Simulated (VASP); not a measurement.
# Ta (Im-3m) in VASP: single point with PBEsol

Aim: the single point of Ta with PBEsol.

Everything below comes from runs of VASP 6.6.1. Logs are shortened: lines on timing, memory, paths and dates and some standing lists are left out, and cuts for length are marked.

### 1 The cell of the first run

It takes space group Im-3m (No. 229, cubic). The conventional cell has a = 3.280 Å, b = 3.280 Å, c = 3.280 Å, α = 90.00°, β = 90.00°, γ = 90.00°. Ta (site symmetry m-3m) has 14 Ta at 2.84 to 3.28 Å within 3.7 Å.

### 2 Single point, PBEsol

INCAR reads:

```
PREC = Accurate
ENCUT = 500
EDIFF = 1E-6
ISMEAR = 0
SIGMA = 0.1
LREAL = False
LASPH = True
NELM = 120
ALGO = Normal
ISIF = 2
LWAVE = False
LCHARG = False
GGA = PS
NBANDS = 12
GGA_COMPAT = False
```

KPOINTS reads:

```
regular mesh
0
Gamma
  28 28 28
```

POSCAR reads:

```
Ta
1.0
   -1.6402040226      1.6402040226      1.6402040226
    1.6402040226     -1.6402040226      1.6402040226
    1.6402040226      1.6402040226     -1.6402040226
Ta
1
Direct
    0.0000000000      0.0000000000      0.0000000000
```

Potentials or basis: VASP PAW PBE potentials, release 64 (Ta_pv).

Launch:

```sh
cat potpaw_PBE.64/Ta_pv/POTCAR > POTCAR
mpirun -np 1 vasp_std > vasp.out
```

OUTCAR:

```text
PREC = Accurate
   ENCUT = 500
   EDIFF = 1E-6
   ISMEAR = 0
   LREAL = False
   LASPH = True
   NELM = 120
   ISIF = 2
   GGA = PS

 ion  position               nearest neighbor table
   1  0.000  0.000  0.000-

  LATTYP: Found a body centered cubic cell.
 ALAT       =     3.2804080452

  Lattice vectors:

 A1 = (  -1.6402040226,   1.6402040226,   1.6402040226)
 A2 = (   1.6402040226,  -1.6402040226,   1.6402040226)
 A3 = (   1.6402040226,   1.6402040226,  -1.6402040226)

Analysis of symmetry for initial positions (statically):
=====================================================================
 Subroutine PRICEL returns:
 Original cell was already a primitive cell.

 Routine SETGRP: Setting up the symmetry group for a
 body centered cubic supercell.

 Subroutine GETGRP returns: Found 48 space group operations
 (whereof 48 operations were pure point group operations)
 out of a pool of 48 trial point group operations.

The static configuration has the point symmetry O_h .

Analysis of symmetry for dynamics (positions and initial velocities):
=====================================================================
 Subroutine PRICEL returns:
 Original cell was already a primitive cell.

 Routine SETGRP: Setting up the symmetry group for a
 body centered cubic supercell.

 Subroutine GETGRP returns: Found 48 space group operations
 (whereof 48 operations were pure point group operations)
 out of a pool of 48 trial point group operations.

The dynamic configuration has the point symmetry O_h .

 Subroutine INISYM returns: Found 48 space group operations
 (whereof 48 operations are pure point group operations),
 and found     1 'primitive' translations

----------------------------------------------------------------------------------------

                                     Primitive cell

  volume of cell :      17.6504

  direct lattice vectors                    reciprocal lattice vectors
    -1.640204023  1.640204023  1.640204023     0.000000000  0.304840125  0.304840125
     1.640204023 -1.640204023  1.640204023     0.304840125  0.000000000  0.304840125
     1.640204023  1.640204023 -1.640204023     0.304840125  0.304840125  0.000000000

  length of vectors
     2.840916702  2.840916702  2.840916702     0.431109040  0.431109040  0.431109040

  position of ions in fractional coordinates (direct lattice)
[... 83 lines left out ...]
   ISIF   =      2    stress and relaxation
   ISYM   =      2    0-nonsym 1-usesym 2-fastsym
   POTIM  = 0.5000    time-step for ionic-motion
   TEBEG  =    0.0;   TEEND  =   0.0 temperature during run
   PSTRESS=    0.0 pullay stress
   NELECT =      11.0000    total number of electrons
   NUPDOWN=      -1.0000    fix difference up-down
   EMIN   =  10.00;   EMAX   =-10.00  energy-range for DOS
   EFERMI =   0.00;   METHOD = LEGACY
   ISMEAR =     0;   SIGMA  =   0.10  broadening in eV -4-tet -1-fermi 0-gaus
   EFERMI_NEDOS =   21; number of points for ismear=-14 and -15
   IALGO  =     38    algorithm
   IMIX   =      4    mixing-type and parameters
     AMIX     =   0.40;   BMIX     =  1.00
     AMIX_MAG =   1.60;   BMIX_MAG =  1.00
  volume/ion in A,a.u.               =      17.65       119.11
  Fermi-wavevector in a.u.,A,eV,Ry     =   1.398367  2.642531 26.605247  1.955430
  Thomas-Fermi vector in A             =   2.521532
   LORBIT       =      0    0 simple, 1 ext, 2 COOP (PROOUT), +10 PAW based schemes
   GGA     = PS    functional components
   LHFCALC =     F    Hartree Fock is set to
   AEXX    =    0.0000 exact exchange contribution
   IVDW    =     0    specifies the selected vdW correction
   LEPSILON=     F    determine dielectric tensor
   LRPA    =     F    only Hartree local field effects (RPA)
 non-spin polarized calculation
 Gauss-broadening in eV      SIGMA  =   0.10
  energy-cutoff  :      500.00
  volume of cell :       17.65
 maximum number of plane-waves:       466
 NGX is ok and might be reduce to    24

 number of electron      11.0000002 magnetization

 Free energy of the ion-electron system (eV)
  ---------------------------------------------------
  ext. energy  EPLUGINS =         0.00000000
  ---------------------------------------------------
  free energy    TOTEN  =       -12.55402801 eV

  energy without entropy =      -12.54777186  energy(sigma->0) =      -12.55089994

 E-fermi :   5.4744     XC(G=0): -12.8325

 val. band max:        5.4732683240   @ k =  -0.3929   0.3929   0.1786
 cond. band min:       5.4763217371   @ k =   0.3214   0.1071  -0.0000
 fundamental gap:      0.0030534131
 Fermi energy:         5.4743680425

 k-point     1 :       0.0000    0.0000    0.0000
  band No.  band energies     occupation
      1     -27.4597      2.00000
      2     -27.4597      2.00000
      3     -27.4597      2.00000
      4      -2.5219      2.00000
      5       6.2042      0.00000
      6       6.2042      0.00000
      7       6.2042      0.00000
      8       9.5473      0.00000
      9       9.5473      0.00000
     10      20.6217      0.00000
     11      20.6217      0.00000
     12      20.6217      0.00000
[... 331 lines left out ...]
 k-point    24 :       0.3214    0.0357    0.0000
  band No.  band energies     occupation
      1     -28.4450      2.00000
      2     -27.7763      2.00000
      3     -27.4730      2.00000
      4       0.7912      2.00000
      5       4.3213      2.00000
      6       5.5018      0.69782
      7       9.2873      0.00000
      8      10.0920      0.00000
      9      10.9171      0.00000
     10      19.2517      0.00000
     11      20.0244      0.00000
     12      20.3809      0.00000

 [... further k-points ...]

------------------------ aborting loop because EDIFF is reached ----------------------------------------

  FORCE on cell =-STRESS in cart. coord.  units (eV):
  Direction    XX          YY          ZZ          XY          YZ          ZX
  --------------------------------------------------------------------------------------
  -------------------------------------------------------------------------------------
  Total        0.0347301      0.0347301      0.0347301     -0.0000000      0.0000000      0.0000000
  in kB        3.1525592      3.1525592      3.1525592     -0.0000000      0.0000000      0.0000000
  external PRESSURE =       3.1525592 kB  Pullay stress =       0.0000000 kB

 VOLUME and BASIS-vectors are now :
 -----------------------------------------------------------------------------
  energy-cutoff  :      500.00
  volume of cell :       17.65
      direct lattice vectors                 reciprocal lattice vectors
    -1.640204023  1.640204023  1.640204023     0.000000000  0.304840125  0.304840125
     1.640204023 -1.640204023  1.640204023     0.304840125  0.000000000  0.304840125
     1.640204023  1.640204023 -1.640204023     0.304840125  0.304840125  0.000000000

 POSITION                                       TOTAL-FORCE (eV/Angst)
 -----------------------------------------------------------------------------------
      0.00000      0.00000      0.00000        -0.000000     -0.000000      0.000000
 -----------------------------------------------------------------------------------
    total drift:                                0.000000      0.000000     -0.000000

  FREE ENERGIE OF THE ION-ELECTRON SYSTEM (eV)
  ---------------------------------------------------
  free  energy   TOTEN  =       -12.5540280112 eV

  energy  without entropy=      -12.5477718635  energy(sigma->0) =      -12.55089994
```

OSZICAR:

```text
N       E                     dE             d eps       ncg     rms          rms(c)
DAV:   1     0.591612193101E+02    0.59161E+02   -0.59851E+03 15024   0.852E+02
DAV:   2    -0.120308238581E+02   -0.71192E+02   -0.69370E+02 16740   0.242E+02
DAV:   3    -0.130490454979E+02   -0.10182E+01   -0.10100E+01 17700   0.273E+01
DAV:   4    -0.130516178022E+02   -0.25723E-02   -0.25721E-02 16852   0.153E+00
DAV:   5    -0.130516260460E+02   -0.82438E-05   -0.82438E-05 17768   0.811E-02    0.143E+01
DAV:   6    -0.126710517513E+02    0.38057E+00   -0.29767E-01 17796   0.578E+00    0.698E+00
DAV:   7    -0.125556029432E+02    0.11545E+00   -0.26500E-01 17448   0.503E+00    0.372E-01
DAV:   8    -0.125540798672E+02    0.15231E-02   -0.75968E-03 16020   0.768E-01    0.138E-01
DAV:   9    -0.125540313642E+02    0.48503E-04   -0.14151E-04 17360   0.127E-01    0.237E-02
DAV:  10    -0.125540281263E+02    0.32379E-05   -0.32459E-06 16640   0.196E-02    0.300E-03
DAV:  11    -0.125540280112E+02    0.11507E-06   -0.95481E-08  8908   0.342E-03
   1 F= -.12554028E+02 E0= -.12550900E+02  d E =-.625615E-02
```

stdout:

```text
POSCAR found type information on POSCAR Ta
 POSCAR found :  1 types and       1 ions
 scaLAPACK will be used
 -----------------------------------------------------------------------------
|                                                                             |
|                                                                             |
|     You enforced a specific xc type in the INCAR file but a different       |
|     I HOPE YOU KNOW WHAT YOU ARE DOING!                                     |
|                                                                             |
 -----------------------------------------------------------------------------

 LDA part: xc-table for (Slater+PW92), standard interpolation
 POSCAR, INCAR and KPOINTS ok, starting setup
 FFT: planning ... GRIDC
 FFT: planning ... GRID_SOFT
 FFT: planning ... GRID
 WAVECAR not read
 entering main loop
```

Run time: 58 s. Hardware: 1 thread of Intel Xeon (Emerald Rapids), shared host; peak memory 0.24 GiB.

What came out:

```yaml
Free_energy: -12.5540 eV
Pressure: 0.3 GPa
Band_gap_on_the_k_mesh: zero (an odd number of electrons rules out a gap without spin polarisation)
```

Caveat: the PAW data sets were made with another functional, which shifts forces and pressure a little; spin-orbit coupling is left out, which moves the levels of the heavy elements.
